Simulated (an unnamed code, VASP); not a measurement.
**One calculation of CoCN, two programs**

```
Co C N
1.0
     1.40199    0.80944    3.60704
    -1.40199    0.80944    3.60704
     0.00000   -1.61888    3.60704
Co C N
1 1 1
Direct
  0.99750 0.99750 0.99750
  0.55512 0.55512 0.55512
  0.43817 0.43817 0.43817
```

Alike in both runs: task single point; functional PBE; k mesh 3 × 3 × 3; occupations gaussian, width 0.1 eV; no spin polarisation.

|  | VASP | unnamed code |
| --- | --- | --- |
| version | VASP 6.6.1 | unnamed code |
| potentials or method | VASP PAW PBE potentials, release 64 (Co, C, N), cutoff 600 eV | scalar-relativistic, plane waves, PAW |
| valence electrons in the cell | 18 | 26 |

|  | VASP | unnamed code | unnamed code less VASP |
| --- | --- | --- | --- |
| gap on the k mesh at the Fermi level (eV) | none | none | - |
| pressure (GPa) | 2.5 | 2.5 | -0.02 |
| traceless stress, the component that is largest in VASP (GPa) | 7.11 | 6.84 | -0.271 |
| rms of the force components (eV/Å) | 0.311 | 0.323 | +0.0123 |

Atom by atom the forces differ by 0.012 eV/Å (rms over components). A gap of «none» marks a metal or a gap that the smearing closes. With one functional, cell and mesh, what is left measures potentials, basis and numerics. VASP's potentials hold 18 valence electrons a cell and the unnamed code's 26, so a difference there can come from the potentials and not from the codes.

The k mesh is coarse, so the values compare programs but aren't converged.

Run times:

|  | VASP | unnamed code |
| --- | --- | --- |
| wall time | not given | 1.8 s |
| run on | 1 core | 1 thread |
| processor | Intel Xeon 6975P-C | not recorded |
| launch command | `mpirun -np 1 vasp_std > vasp.out` | `dft run input.yaml --threads 1 --pin off --max-ram 1331MiB --backend cpu --events-out ev --progress --plain --runs-dir out` |

Each run was timed once on a shared host, so it is rough. A time includes anything else that the run computed. The unnamed code was a development build.
